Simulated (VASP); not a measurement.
# SiPdPt3 (Pm-3m) in VASP: single point with PBE

Aim: the single point of SiPdPt3 with PBE.

Everything below comes from runs of VASP 6.6.1. Logs are shortened: lines on timing, memory, paths and dates and some standing lists are left out, and cuts for length are marked.

## 1. The cell of the first run

Symmetry: Pm-3m, No. 221, cubic system. The conventional cell has a = 4.817 Å, b = 4.817 Å, c = 4.817 Å, α = 90.00°, β = 90.00°, γ = 90.00°. Within 4.5 Å of Si (site symmetry m-3m) lie 12 Pt at 3.41 Å and 8 Pd at 4.17 Å. Pd (site symmetry m-3m) has 6 Pt at 2.41 Å within 3.2 Å. Within 3.2 Å of Pt (site symmetry 4/mmm) lie 2 Pd at 2.41 Å.

The cell was generated, and may not be a known phase.

## 2. Single point, PBE

Contents of INCAR:

```
PREC = Accurate ; ENCUT = 500
EDIFF = 1E-6 ; ISMEAR = 0
SIGMA = 0.1 ; LREAL = F
LASPH = T ; NELM = 120
ALGO = Normal ; ISIF = 2
LWAVE = F ; LCHARG = F
GGA = PE ; NBANDS = 30
GGA_COMPAT = F
```

Contents of KPOINTS:

```
Automatic mesh
0
Gamma
  4 4 4
```

Contents of POSCAR:

```
SiPdPt3
1.0
    4.8174176098      0.0000000000      0.0000000000
    0.0000000000      4.8174176098      0.0000000000
    0.0000000000      0.0000000000      4.8174176098
Si Pd Pt
1 1 3
Direct
    0.0000000000      0.0000000000      0.0000000000
    0.5000000000      0.5000000000      0.5000000000
    0.0000000000      0.5000000000      0.5000000000
    0.5000000000      0.0000000000      0.5000000000
    0.5000000000      0.5000000000      0.0000000000
```

Potentials or basis: VASP PAW PBE potentials, release 64 (Si, Pd, Pt).

Started as:

```console
cat potpaw_PBE.64/Si/POTCAR potpaw_PBE.64/Pd/POTCAR potpaw_PBE.64/Pt/POTCAR > POTCAR
mpirun -np 1 vasp_std > vasp.out
```

OUTCAR:

```text
PREC = Accurate
   ENCUT = 500
   EDIFF = 1E-6
   ISMEAR = 0
   LREAL = F
   LASPH = T
   NELM = 120
   ISIF = 2
   GGA = PE

 ion  position               nearest neighbor table
   1  0.000  0.000  0.000-
   2  0.500  0.500  0.500-   3 2.41   4 2.41   5 2.41   5 2.41   4 2.41   3 2.41
   3  0.000  0.500  0.500-   2 2.41   2 2.41   5 3.41   5 3.41   4 3.41   4 3.41   4 3.41   5 3.41
                             5 3.41   4 3.41
   4  0.500  0.000  0.500-   2 2.41   2 2.41   5 3.41   5 3.41   3 3.41   3 3.41   5 3.41   5 3.41
                             3 3.41   3 3.41
   5  0.500  0.500  0.000-   2 2.41   2 2.41   4 3.41   3 3.41   3 3.41   4 3.41   4 3.41   4 3.41
                             3 3.41   3 3.41

  LATTYP: Found a simple cubic cell.
 ALAT       =     4.8174176098

  Lattice vectors:

 A1 = (   4.8174176098,   0.0000000000,   0.0000000000)
 A2 = (   0.0000000000,   4.8174176098,   0.0000000000)
 A3 = (   0.0000000000,   0.0000000000,   4.8174176098)

Analysis of symmetry for initial positions (statically):
=====================================================================
 Subroutine PRICEL returns:
 Original cell was already a primitive cell.

 Routine SETGRP: Setting up the symmetry group for a
 simple cubic supercell.

 Subroutine GETGRP returns: Found 48 space group operations
 (whereof 48 operations were pure point group operations)
 out of a pool of 48 trial point group operations.

The static configuration has the point symmetry O_h .

Analysis of symmetry for dynamics (positions and initial velocities):
=====================================================================
 Subroutine PRICEL returns:
 Original cell was already a primitive cell.

 Routine SETGRP: Setting up the symmetry group for a
 simple cubic supercell.

 Subroutine GETGRP returns: Found 48 space group operations
 (whereof 48 operations were pure point group operations)
 out of a pool of 48 trial point group operations.

The dynamic configuration has the point symmetry O_h .

 Subroutine INISYM returns: Found 48 space group operations
 (whereof 48 operations are pure point group operations),
 and found     1 'primitive' translations

----------------------------------------------------------------------------------------

                                     Primitive cell

  volume of cell :     111.8003

  direct lattice vectors                    reciprocal lattice vectors
     4.817417610  0.000000000  0.000000000     0.207580094  0.000000000  0.000000000
     0.000000000  4.817417610  0.000000000     0.000000000  0.207580094  0.000000000
     0.000000000  0.000000000  4.817417610     0.000000000  0.000000000  0.207580094

  length of vectors
     4.817417610  4.817417610  4.817417610     0.207580094  0.207580094  0.207580094

  position of ions in fractional coordinates (direct lattice)
     0.000000000  0.000000000  0.000000000
     0.500000000  0.500000000  0.500000000
     0.000000000  0.500000000  0.500000000
     0.500000000  0.000000000  0.500000000
     0.500000000  0.500000000  0.000000000

  ion indices of the primitive-cell ions
   primitive index   ion index
                 1           1
                 2           2
                 3           3
                 4           4
                 5           5

----------------------------------------------------------------------------------------

 KPOINTS: Automatic mesh

Automatic generation of k-mesh.
 Grid dimensions read from file:
 generate k-points for:    4    4    4

 Generating k-lattice:

  Cartesian coordinates                     Fractional coordinates (reciprocal lattice)
     0.051895023  0.000000000  0.000000000     0.250000000  0.000000000  0.000000000
     0.000000000  0.051895023  0.000000000     0.000000000  0.250000000  0.000000000
     0.000000000  0.000000000  0.051895023     0.000000000  0.000000000  0.250000000

  Length of vectors
     0.051895023  0.051895023  0.051895023

  Shift w.r.t. Gamma in fractional coordinates (k-lattice)
     0.000000000  0.000000000  0.000000000

 Subroutine IBZKPT returns following result:
 ===========================================

 Found     10 irreducible k-points:

 Following reciprocal coordinates:
            Coordinates               Weight
  0.000000  0.000000  0.000000      1.000000
  0.250000  0.000000  0.000000      6.000000
  0.500000  0.000000  0.000000      3.000000
  0.250000  0.250000  0.000000     12.000000
  0.500000  0.250000  0.000000     12.000000
  0.500000  0.500000  0.000000      3.000000
  0.250000  0.250000  0.250000      8.000000
  0.500000  0.250000  0.250000     12.000000
  0.500000  0.500000  0.250000      6.000000
  0.500000  0.500000  0.500000      1.000000
   k-points           NKPTS =     10   k-points in BZ     NKDIM =     10   number of bands    NBANDS=     30
   number of dos      NEDOS =    301   number of ions     NIONS =      5
   total plane-waves  NPLWV =  46656
   dimension x,y,z NGX =    36 NGY =   36 NGZ =   36
   dimension x,y,z NGXF=    72 NGYF=   72 NGZF=   72
   ions per type =               1   1   3
   NGX,Y,Z   is equivalent  to a cutoff of  12.42, 12.42, 12.42 a.u.
   NGXF,Y,Z  is equivalent  to a cutoff of  24.85, 24.85, 24.85 a.u.
 SYSTEM =  unknown system
   PREC   = accura    normal or accurate (medium, high low for compatibility)
   ISTART =      0    job   : 0-new  1-cont  2-samecut
   ICHARG =      2    charge: 1-file 2-atom 10-const
   ISPIN  =      1    spin polarized calculation?
   LNONCOLLINEAR =      F non collinear calculations
   LSORBIT =      F    spin-orbit coupling
   LASPH  =      T    aspherical Exc in radial PAW
   ENCUT  =  500.0 eV  36.75 Ry    6.06 a.u.   8.78  8.78  8.78*2*pi/ulx,y,z
   NELM   =    120;   NELMIN=  2; NELMDL= -5     # of ELM steps
   EDIFF  = 0.1E-05   stopping-criterion for ELM
   LREAL  =      F    real-space projection
   EDIFFG = 0.1E-04   stopping-criterion for IOM
   NSW    =      0    number of steps for IOM
   IBRION =     -1    ionic relax: 0-MD 1-quasi-New 2-CG
   NFREE  =      0    steps in history (QN), initial steepest desc. (CG)
   ISIF   =      2    stress and relaxation
   ISYM   =      2    0-nonsym 1-usesym 2-fastsym
   POTIM  = 0.5000    time-step for ionic-motion
   TEBEG  =    0.0;   TEEND  =   0.0 temperature during run
   PSTRESS=    0.0 pullay stress
   NELECT =      44.0000    total number of electrons
   NUPDOWN=      -1.0000    fix difference up-down
   EMIN   =  10.00;   EMAX   =-10.00  energy-range for DOS
   EFERMI =   0.00;   METHOD = LEGACY
   ISMEAR =     0;   SIGMA  =   0.10  broadening in eV -4-tet -1-fermi 0-gaus
   EFERMI_NEDOS =   21; number of points for ismear=-14 and -15
   IALGO  =     38    algorithm
   IMIX   =      4    mixing-type and parameters
     AMIX     =   0.40;   BMIX     =  1.00
     AMIX_MAG =   1.60;   BMIX_MAG =  1.00
  volume/ion in A,a.u.               =      22.36       150.89
  Fermi-wavevector in a.u.,A,eV,Ry     =   1.199715  2.267133 19.583085  1.439316
  Thomas-Fermi vector in A             =   2.335570
   LORBIT       =      0    0 simple, 1 ext, 2 COOP (PROOUT), +10 PAW based schemes
   GGA     = PE    functional components
   LHFCALC =     F    Hartree Fock is set to
   AEXX    =    0.0000 exact exchange contribution
   IVDW    =     0    specifies the selected vdW correction
   LEPSILON=     F    determine dielectric tensor
   LRPA    =     F    only Hartree local field effects (RPA)
 non-spin polarized calculation
 Gauss-broadening in eV      SIGMA  =   0.10
  energy-cutoff  :      500.00
  volume of cell :      111.80
 maximum number of plane-waves:      2897
 NGX is ok and might be reduce to    36

 number of electron      43.9999998 magnetization

 Free energy of the ion-electron system (eV)
  ---------------------------------------------------
  ext. energy  EPLUGINS =         0.00000000
  ---------------------------------------------------
  free energy    TOTEN  =       -21.57911881 eV

  energy without entropy =      -21.54389315  energy(sigma->0) =      -21.56150598

 E-fermi :   5.2484     XC(G=0): -10.5898

 val. band max:        5.2230912090   @ k =   0.5000   0.2500   0.0000
 cond. band min:       5.3299410151   @ k =   0.0000   0.0000   0.0000
 fundamental gap:      0.1068498060
 Fermi energy:         5.2483907380

 k-point     1 :       0.0000    0.0000    0.0000
  band No.  band energies     occupation
      1      -2.6234      2.00000
      2      -0.8290      2.00000
      3      -0.8290      2.00000
      4      -0.3368      2.00000
      5       0.0163      2.00000
      6       0.0163      2.00000
[... 22 lines left out ...]
     29      10.2149      0.00000
     30      10.2149      0.00000

 k-point     2 :       0.2500    0.0000    0.0000
  band No.  band energies     occupation
      1      -2.2662      2.00000
      2      -0.8155      2.00000
      3      -0.6974      2.00000
      4       0.0426      2.00000
      5       0.1408      2.00000
      6       0.2858      2.00000
[... 22 lines left out ...]
     29      10.2885      0.00000
     30      11.8753      0.00000

 k-point     3 :       0.5000    0.0000    0.0000
  band No.  band energies     occupation
      1      -1.6551      2.00000
      2      -1.0673      2.00000
      3      -0.8022      2.00000
      4       0.0697      2.00000
      5       0.6518      2.00000
      6       0.6518      2.00000
[... 22 lines left out ...]
     29      10.6567      0.00000
     30      10.6862      0.00000

 k-point     4 :       0.2500    0.2500    0.0000
  band No.  band energies     occupation
      1      -1.9560      2.00000
      2      -0.7771      2.00000
      3      -0.0973      2.00000
      4       0.0650      2.00000
      5       0.2967      2.00000
      6       0.3446      2.00000
[... 154 lines left out ...]
     29      10.7752      0.00000
     30      11.6950      0.00000

 k-point     9 :       0.5000    0.5000    0.2500
  band No.  band energies     occupation
      1      -1.3332      2.00000
      2      -0.0454      2.00000
      3       1.0006      2.00000
      4       1.0006      2.00000
      5       1.4990      2.00000
      6       1.4990      2.00000
[... 22 lines left out ...]
     29      11.1892      0.00000
     30      12.5627      0.00000

 k-point    10 :       0.5000    0.5000    0.5000
  band No.  band energies     occupation
      1      -1.3190      2.00000
      2       1.2926      2.00000
      3       1.2926      2.00000
      4       1.2926      2.00000
      5       1.6431      2.00000
      6       1.6431      2.00000
[... 22 lines left out ...]
     29      13.0605      0.00000
     30      13.0605      0.00000

------------------------ aborting loop because EDIFF is reached ----------------------------------------

  FORCE on cell =-STRESS in cart. coord.  units (eV):
  Direction    XX          YY          ZZ          XY          YZ          ZX
  --------------------------------------------------------------------------------------
  -------------------------------------------------------------------------------------
  Total       -0.2204429     -0.2204429     -0.2204429     -0.0000000      0.0000000     -0.0000000
  in kB       -3.1591031     -3.1591031     -3.1591031     -0.0000000      0.0000000     -0.0000000
  external PRESSURE =      -3.1591031 kB  Pullay stress =       0.0000000 kB

 VOLUME and BASIS-vectors are now :
 -----------------------------------------------------------------------------
  energy-cutoff  :      500.00
  volume of cell :      111.80
      direct lattice vectors                 reciprocal lattice vectors
     4.817417610  0.000000000  0.000000000     0.207580094  0.000000000  0.000000000
     0.000000000  4.817417610  0.000000000     0.000000000  0.207580094  0.000000000
     0.000000000  0.000000000  4.817417610     0.000000000  0.000000000  0.207580094

 POSITION                                       TOTAL-FORCE (eV/Angst)
 -----------------------------------------------------------------------------------
      0.00000      0.00000      0.00000         0.000000      0.000000      0.000000
      2.40871      2.40871      2.40871         0.000000      0.000000      0.000000
      0.00000      2.40871      2.40871         0.000000      0.000000      0.000000
      2.40871      0.00000      2.40871         0.000000      0.000000      0.000000
      2.40871      2.40871      0.00000         0.000000      0.000000      0.000000
 -----------------------------------------------------------------------------------
    total drift:                                0.000000      0.000000      0.000000

  FREE ENERGIE OF THE ION-ELECTRON SYSTEM (eV)
  ---------------------------------------------------
  free  energy   TOTEN  =       -21.5791188111 eV

  energy  without entropy=      -21.5438931526  energy(sigma->0) =      -21.56150598
```

It took 27 s on 1 thread of Intel Xeon 8481C, shared host; peak memory 0.22 GiB.

Results:

```
Free energy            : -21.5791 eV
Pressure               : -0.3 GPa
Band gap on the k mesh : zero (bands 22 and 23 overlap by 0.95 eV)
```

Caveat: spin-orbit coupling is left out, which moves the levels of the heavy elements.

The gap in the log of VASP goes by the Fermi energy; the results here count the filled bands.